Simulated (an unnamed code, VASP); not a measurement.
**La2Hg in VASP and in the unnamed code**

```xyz
6
Lattice="0.0000 0.0000 6.0376 3.9364 -3.9364 3.0188 3.9364 3.9364 -3.0188" Properties=species:S:1:pos:R:3 pbc="T T T"
Hg    0.0000    0.0000    1.5094
Hg    0.0000    0.0000    4.5282
La    5.1803    1.2439    3.0188
La    2.6925    1.2439    0.0000
La    2.6925   -1.2439    3.0188
La    5.1803   -1.2439    6.0376
```

Alike in both runs: task single point; functional PBEsol; k mesh 4 × 4 × 4; no spin polarisation.

|  | VASP | unnamed code |
| --- | --- | --- |
| version | VASP 6.6.1 | unnamed code |
| potentials or method | VASP PAW PBE potentials, release 64 (Hg, La) | PAW plane waves |
| plane-wave cutoff (eV) | 500 | 420 |
| occupations | methfessel-paxton of order 1, width 0.05 eV | cold, width 0.05 eV |
| valence electrons in the cell | 68 | 84 |

|  | VASP | unnamed code | unnamed code less VASP |
| --- | --- | --- | --- |
| gap on the k mesh at the Fermi level (eV) | none | none | - |
| pressure (GPa) | -1.0 | -1.0 | -0.04 |
| traceless stress, the component that is largest in VASP (GPa) | 0.55 | 0.41 | -0.143 |
| rms of the force components (eV/Å) | 0.047 | 0.045 | -0.0012 |

VASP's potentials were made for PBE, not for PBEsol. Atom by atom the forces differ by 0.001 eV/Å (rms over components). A gap of «none» marks a metal or a gap that the smearing closes. VASP's potentials hold 68 valence electrons a cell and the unnamed code's 84, so a difference there can come from the potentials and not from the codes.

Neither program's run includes spin-orbit coupling.

Time and hardware:

- unnamed code: 7.4 s of wall time on 1 thread of an Arm Neoverse V2, started by `dft run input.yaml --threads 1 --pin off --max-ram 2560MiB --backend cpu --events-out ev --progress --plain --runs-dir out`.

Each time is that of a single run on a host shared with other jobs, which can slow it. A run may also have computed things that aren't shown. The unnamed code was a development build.
